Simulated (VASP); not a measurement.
# Yb3SnC (Pm-3m) in VASP: single point with PBE

Aim: the single point of Yb3SnC with PBE.

Program: VASP 6.6.1. These are calculated values, not measurements. Logs are shortened: lines on timing, memory, paths and dates and some standing lists are left out, and cuts for length are marked.

**1. The cell of the first run**

Symmetry: Pm-3m, No. 221, cubic system. The conventional cell has a = 5.915 Å, b = 5.915 Å, c = 5.915 Å, α = 90.00°, β = 90.00°, γ = 90.00°. Within 3.9 Å of Yb (site symmetry 4/mmm) lie 2 Sn at 2.96 Å. Within 3.9 Å of Sn (site symmetry m-3m) lie 6 Yb at 2.96 Å. C (site symmetry m-3m) has 12 Yb at 4.18 Å and 8 Sn at 5.12 Å within 5.5 Å.

**2. Single point, PBE, collinear spin, ferromagnetic start**

File INCAR:

```
ALGO = Normal ; EDIFF = 1E-7
ENCUT = 520 ; GGA = PE
ISIF = 2 ; ISMEAR = -1
ISPIN = 2 ; LASPH = True
LCHARG = False ; LMAXMIX = 6
LORBIT = 11 ; LREAL = False
LWAVE = False ; MAGMOM = 1 1 1 0 0
NBANDS = 57 ; NELM = 150
PREC = Accurate ; SIGMA = 0.05
```

File KPOINTS:

```
k-points
0
Gamma
  5 5 5
```

File POSCAR:

```
Yb3SnC
1.0
    5.9148470000      0.0000000000      0.0000000000
    0.0000000000      5.9148470000      0.0000000000
    0.0000000000      0.0000000000      5.9148470000
Yb Sn C
3 1 1
Direct
    0.5000000000      0.5000000000      0.0000000000
    0.5000000000      0.0000000000      0.5000000000
    0.0000000000      0.5000000000      0.5000000000
    0.5000000000      0.5000000000      0.5000000000
    0.0000000000      0.0000000000      0.0000000000
```

Potentials or basis: VASP PAW PBE potentials, release 64 (Yb, Sn_d, C).

Launch:

```bash
> cat potpaw_PBE.64/Yb/POTCAR potpaw_PBE.64/Sn_d/POTCAR potpaw_PBE.64/C/POTCAR > POTCAR
> mpirun -np 1 vasp_std > vasp.out
```

OUTCAR:

```text
EDIFF = 1E-7
   ENCUT = 520
   GGA = PE
   ISIF = 2
   ISMEAR = -1
   ISPIN = 2
   LASPH = True
   LORBIT = 11
   LREAL = False
   NELM = 150
   PREC = Accurate

 ion  position               nearest neighbor table
   1  0.500  0.500  0.000-   4 2.96   4 2.96
   2  0.500  0.000  0.500-   4 2.96   4 2.96
   3  0.000  0.500  0.500-   4 2.96   4 2.96
   4  0.500  0.500  0.500-   1 2.96   2 2.96   3 2.96   1 2.96   2 2.96   3 2.96
   5  0.000  0.000  0.000-

  LATTYP: Found a simple cubic cell.
 ALAT       =     5.9148470000

  Lattice vectors:

 A1 = (   5.9148470000,   0.0000000000,   0.0000000000)
 A2 = (   0.0000000000,   5.9148470000,   0.0000000000)
 A3 = (   0.0000000000,   0.0000000000,   5.9148470000)

Analysis of symmetry for initial positions (statically):
=====================================================================
 Subroutine PRICEL returns:
 Original cell was already a primitive cell.

 Routine SETGRP: Setting up the symmetry group for a
 simple cubic supercell.

 Subroutine GETGRP returns: Found 48 space group operations
 (whereof 48 operations were pure point group operations)
 out of a pool of 48 trial point group operations.

The static configuration has the point symmetry O_h .

Analysis of symmetry for dynamics (positions and initial velocities):
=====================================================================
 Subroutine PRICEL returns:
 Original cell was already a primitive cell.

 Routine SETGRP: Setting up the symmetry group for a
 simple cubic supercell.

 Subroutine GETGRP returns: Found 48 space group operations
 (whereof 48 operations were pure point group operations)
 out of a pool of 48 trial point group operations.

The dynamic configuration has the point symmetry O_h .

Analysis of structural, dynamic, and magnetic symmetry:
=====================================================================
 Subroutine PRICEL returns:
 Original cell was already a primitive cell.

 Routine SETGRP: Setting up the symmetry group for a
 simple cubic supercell.

 Subroutine GETGRP returns: Found 48 space group operations
 (whereof 48 operations were pure point group operations)
 out of a pool of 48 trial point group operations.

The overall configuration has the point symmetry O_h .

 Subroutine INISYM returns: Found 48 space group operations
 (whereof 48 operations are pure point group operations),
 and found     1 'primitive' translations

----------------------------------------------------------------------------------------

                                     Primitive cell

  volume of cell :     206.9334

  direct lattice vectors                    reciprocal lattice vectors
     5.914847000  0.000000000  0.000000000     0.169066081  0.000000000  0.000000000
     0.000000000  5.914847000  0.000000000     0.000000000  0.169066081  0.000000000
     0.000000000  0.000000000  5.914847000     0.000000000  0.000000000  0.169066081

  length of vectors
     5.914847000  5.914847000  5.914847000     0.169066081  0.169066081  0.169066081

  position of ions in fractional coordinates (direct lattice)
     0.500000000  0.500000000  0.000000000
     0.500000000  0.000000000  0.500000000
     0.000000000  0.500000000  0.500000000
     0.500000000  0.500000000  0.500000000
     0.000000000  0.000000000  0.000000000

  ion indices of the primitive-cell ions
   primitive index   ion index
                 1           1
                 2           2
                 3           3
                 4           4
                 5           5

----------------------------------------------------------------------------------------

 KPOINTS: k-points

Automatic generation of k-mesh.
 Grid dimensions read from file:
 generate k-points for:    5    5    5

 Generating k-lattice:

  Cartesian coordinates                     Fractional coordinates (reciprocal lattice)
     0.033813216  0.000000000  0.000000000     0.200000000  0.000000000  0.000000000
     0.000000000  0.033813216  0.000000000     0.000000000  0.200000000  0.000000000
     0.000000000  0.000000000  0.033813216     0.000000000  0.000000000  0.200000000

  Length of vectors
     0.033813216  0.033813216  0.033813216

  Shift w.r.t. Gamma in fractional coordinates (k-lattice)
     0.000000000  0.000000000  0.000000000

 Subroutine IBZKPT returns following result:
 ===========================================

 Found     10 irreducible k-points:

 Following reciprocal coordinates:
            Coordinates               Weight
  0.000000  0.000000  0.000000      1.000000
  0.200000  0.000000  0.000000      6.000000
  0.400000  0.000000  0.000000      6.000000
  0.200000  0.200000  0.000000     12.000000
  0.400000  0.200000  0.000000     24.000000
  0.400000  0.400000  0.000000     12.000000
  0.200000  0.200000  0.200000      8.000000
  0.400000  0.200000  0.200000     24.000000
  0.400000  0.400000  0.200000     24.000000
  0.400000  0.400000  0.400000      8.000000
   k-points           NKPTS =     10   k-points in BZ     NKDIM =     10   number of bands    NBANDS=     57
   number of dos      NEDOS =    301   number of ions     NIONS =      5
   total plane-waves  NPLWV = 110592
   dimension x,y,z NGX =    48 NGY =   48 NGZ =   48
   dimension x,y,z NGXF=    96 NGYF=   96 NGZF=   96
   ions per type =               3   1   1
   NGX,Y,Z   is equivalent  to a cutoff of  13.49, 13.49, 13.49 a.u.
   NGXF,Y,Z  is equivalent  to a cutoff of  26.98, 26.98, 26.98 a.u.
 SYSTEM =  unknown system
   PREC   = accura    normal or accurate (medium, high low for compatibility)
   ISTART =      0    job   : 0-new  1-cont  2-samecut
   ICHARG =      2    charge: 1-file 2-atom 10-const
   ISPIN  =      2    spin polarized calculation?
   LNONCOLLINEAR =      F non collinear calculations
   LSORBIT =      F    spin-orbit coupling
   LASPH  =      T    aspherical Exc in radial PAW
   ENCUT  =  520.0 eV  38.22 Ry    6.18 a.u.  11.00 11.00 11.00*2*pi/ulx,y,z
   NELM   =    150;   NELMIN=  2; NELMDL= -5     # of ELM steps
   EDIFF  = 0.1E-06   stopping-criterion for ELM
   LREAL  =      F    real-space projection
   EDIFFG = 0.1E-05   stopping-criterion for IOM
   NSW    =      0    number of steps for IOM
   IBRION =     -1    ionic relax: 0-MD 1-quasi-New 2-CG
   NFREE  =      0    steps in history (QN), initial steepest desc. (CG)
   ISIF   =      2    stress and relaxation
   ISYM   =      2    0-nonsym 1-usesym 2-fastsym
   POTIM  = 0.5000    time-step for ionic-motion
   TEBEG  =    0.0;   TEEND  =   0.0 temperature during run
   PSTRESS=    0.0 pullay stress
   NELECT =      90.0000    total number of electrons
   NUPDOWN=      -1.0000    fix difference up-down
   EMIN   =  10.00;   EMAX   =-10.00  energy-range for DOS
   EFERMI =   0.00;   METHOD = LEGACY
   ISMEAR =    -1;   SIGMA  =   0.05  broadening in eV -4-tet -1-fermi 0-gaus
   EFERMI_NEDOS =   21; number of points for ismear=-14 and -15
   IALGO  =     38    algorithm
   IMIX   =      4    mixing-type and parameters
     AMIX     =   0.40;   BMIX     =  1.00
     AMIX_MAG =   1.60;   BMIX_MAG =  1.00
  volume/ion in A,a.u.               =      41.39       279.29
  Fermi-wavevector in a.u.,A,eV,Ry     =   1.240354  2.343928 20.932249  1.538477
  Thomas-Fermi vector in A             =   2.374798
   LORBIT       =     11    0 simple, 1 ext, 2 COOP (PROOUT), +10 PAW based schemes
   GGA     = PE    functional components
   LHFCALC =     F    Hartree Fock is set to
   AEXX    =    0.0000 exact exchange contribution
   IVDW    =     0    specifies the selected vdW correction
   LEPSILON=     F    determine dielectric tensor
   LRPA    =     F    only Hartree local field effects (RPA)
 spin polarized calculation
  energy-cutoff  :      520.00
  volume of cell :      206.93
 maximum number of plane-waves:      5607
 NGX is ok and might be reduce to    48

 number of electron      89.9999948 magnetization      -0.3097420

 number of electron      89.9999949 magnetization       1.8930000

 Free energy of the ion-electron system (eV)
  ---------------------------------------------------
  ext. energy  EPLUGINS =         0.00000000
  ---------------------------------------------------
  free energy    TOTEN  =       -17.52903243 eV

  energy without entropy =      -17.45996181  energy(sigma->0) =      -17.49449712

 E-fermi :   1.1273     XC(G=0):  -7.9287

 val. band max:        1.0803229863   @ k =   0.4000   0.4000   0.4000
 cond. band min:       1.1575695259   @ k =   0.4000   0.4000   0.2000
 fundamental gap:      0.0772465396
 Fermi energy:         1.1273201767

 spin component 1

 k-point     1 :       0.0000    0.0000    0.0000
  band No.  band energies     occupation
      1     -50.8455      1.00000
      2     -50.8427      1.00000
      3     -50.8427      1.00000
      4     -23.2988      1.00000
      5     -23.2988      1.00000
      6     -23.2988      1.00000
[... 589 lines left out ...]
     56       3.6736      0.00000
     57       5.0782      0.00000
 Fermi energy:         1.1273201767

 spin component 2

 k-point     1 :       0.0000    0.0000    0.0000
  band No.  band energies     occupation
      1     -50.8298      1.00000
      2     -50.8270      1.00000
      3     -50.8270      1.00000
      4     -23.2965      1.00000
      5     -23.2965      1.00000
      6     -23.2965      1.00000
[... 589 lines left out ...]
     56       4.2052      0.00000
     57       5.0742      0.00000

------------------------ aborting loop because EDIFF is reached ----------------------------------------

  FORCE on cell =-STRESS in cart. coord.  units (eV):
  Direction    XX          YY          ZZ          XY          YZ          ZX
  --------------------------------------------------------------------------------------
  -------------------------------------------------------------------------------------
  Total       -0.8650089     -0.8650089     -0.8650089      0.0000000      0.0000000     -0.0000000
  in kB       -6.6973136     -6.6973136     -6.6973136      0.0000000      0.0000000     -0.0000000
  external PRESSURE =      -6.6973136 kB  Pullay stress =       0.0000000 kB

 VOLUME and BASIS-vectors are now :
 -----------------------------------------------------------------------------
  energy-cutoff  :      520.00
  volume of cell :      206.93
      direct lattice vectors                 reciprocal lattice vectors
     5.914847000  0.000000000  0.000000000     0.169066081  0.000000000  0.000000000
     0.000000000  5.914847000  0.000000000     0.000000000  0.169066081  0.000000000
     0.000000000  0.000000000  5.914847000     0.000000000  0.000000000  0.169066081

 POSITION                                       TOTAL-FORCE (eV/Angst)
 -----------------------------------------------------------------------------------
      2.95742      2.95742      0.00000         0.000000      0.000000      0.000000
      2.95742      0.00000      2.95742         0.000000      0.000000      0.000000
      0.00000      2.95742      2.95742         0.000000      0.000000      0.000000
      2.95742      2.95742      2.95742         0.000000      0.000000      0.000000
      0.00000      0.00000      0.00000         0.000000      0.000000      0.000000
 -----------------------------------------------------------------------------------
    total drift:                                0.000000      0.000000     -0.000000

  FREE ENERGIE OF THE ION-ELECTRON SYSTEM (eV)
  ---------------------------------------------------
  free  energy   TOTEN  =       -17.5290324343 eV

  energy  without entropy=      -17.4599618070  energy(sigma->0) =      -17.49449712

 total charge

# of ion       s       p       d       f       tot
--------------------------------------------------
    1        2.161   6.007   0.214  13.698  22.080
    2        2.161   6.007   0.214  13.698  22.080
    3        2.161   6.007   0.214  13.698  22.080
    4        1.186   1.504   9.926   0.000  12.616
    5        0.995   1.021   0.000   0.000   2.016
--------------------------------------------------
tot          8.662  20.548  10.569  41.093  80.873

 magnetization (x)

# of ion       s       p       d       f       tot
--------------------------------------------------
    1       -0.010  -0.003  -0.002   0.048   0.034
    2       -0.010  -0.003  -0.002   0.048   0.034
    3       -0.010  -0.003  -0.002   0.048   0.034
    4       -0.009   0.025   0.000   0.000   0.016
    5        0.032   0.795   0.000   0.000   0.827
--------------------------------------------------
tot         -0.006   0.812  -0.004   0.144   0.946
```

It took 41 min on 1 thread of Intel Xeon Platinum 8488C (Sapphire Rapids), shared host; peak memory 0.51 GiB.

What came out:

* Free energy: -17.5290 eV
* Pressure: -0.7 GPa
* Net moment: 1.89 μB per cell
* Site moments: Yb +0.03; Sn +0.02; C +0.83 μB
* Valence electrons inside the program's atomic spheres: Yb 22.08; Sn 12.62; C 2.02

Levels at points of the mesh, in eV from the Fermi level:
Spin up:
| k point | band 44 | band 45 | band 46 | band 47 | band 48 | band 49 |
| --- | --- | --- | --- | --- | --- | --- |
| (0.00, 0.00, 0.00) | -0.29 | 0.14 | 0.14 | 0.14 | 0.30 | 0.30 |
Spin down:
```tsv
k point	band 42	band 43	band 44	band 45	band 46	band 47
(0.00, 0.00, 0.00)	-0.14	-0.14	-0.14	0.11	0.11	0.82
```

Caveat: spin-orbit coupling is left out, which moves the levels of the heavy elements. The state reached can hang on the start; a lower one may exist.
